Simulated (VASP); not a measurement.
A run of VASP 6.6.1 is set up as follows.

INCAR

```
ALGO = Normal
EDIFF = 1E-6
ENCUT = 500
GGA = PE
GGA_COMPAT = F
ISIF = 2
ISMEAR = 0
ISPIN = 2
LASPH = T
LCHARG = T
LDAU = T
LDAUJ = 0 0
LDAUL = 2 -1
LDAUPRINT = 1
LDAUTYPE = 2
LDAUU = 3 0
LELF = T
LMAXMIX = 4
LORBIT = 11
LREAL = F
LVHAR = T
LWAVE = F
MAGMOM = 0 0 0
NBANDS = 22
NELM = 200
PREC = Accurate
SIGMA = 0.05
```

KPOINTS

```
k-points
0
Gamma
  6 6 4
```

Contents of POSCAR:

```
PtS2
1.0
    3.5431995400      0.0000000000      0.0000000000
   -1.7715997700      3.0685008100      0.0000000000
    0.0000000000      0.0000000000      5.0388000900
Pt S
1 2
Direct
    0.0000000000      0.0000000000      0.0000000000
    0.3333333333      0.6666666667      0.2500000000
    0.6666666667      0.3333333333      0.7500000000
```

Potentials or basis: VASP PAW PBE potentials, release 64 (Pt, S).

Launch:

```sh
$ cat potpaw_PBE.64/Pt/POTCAR potpaw_PBE.64/S/POTCAR > POTCAR
$ mpirun -np 1 vasp_std > vasp.out
```

Question: Predict the band gap on the k mesh.

Answer: 0.45 eV (least direct gap 1.35 eV).

Question: What does it give for the pressure?

Answer: 0.2 GPa.

Question: Estimate the net moment.

Answer: 0.00 μB per cell.

Forces in eV/Å, atoms in the order of the input:
```
Pt   0.000  0.000  0.000
S    0.000  0.000 -0.480
S    0.000  0.000  0.480
```

Caveat: spin-orbit coupling is left out, which moves the levels of the heavy elements. A k mesh can miss the band edges.

Timing: the PBE+U single point behind this (3 atoms in its input) needed 66 s of wall time on one MPI rank of Intel Xeon 8481C. The host was shared with other jobs.
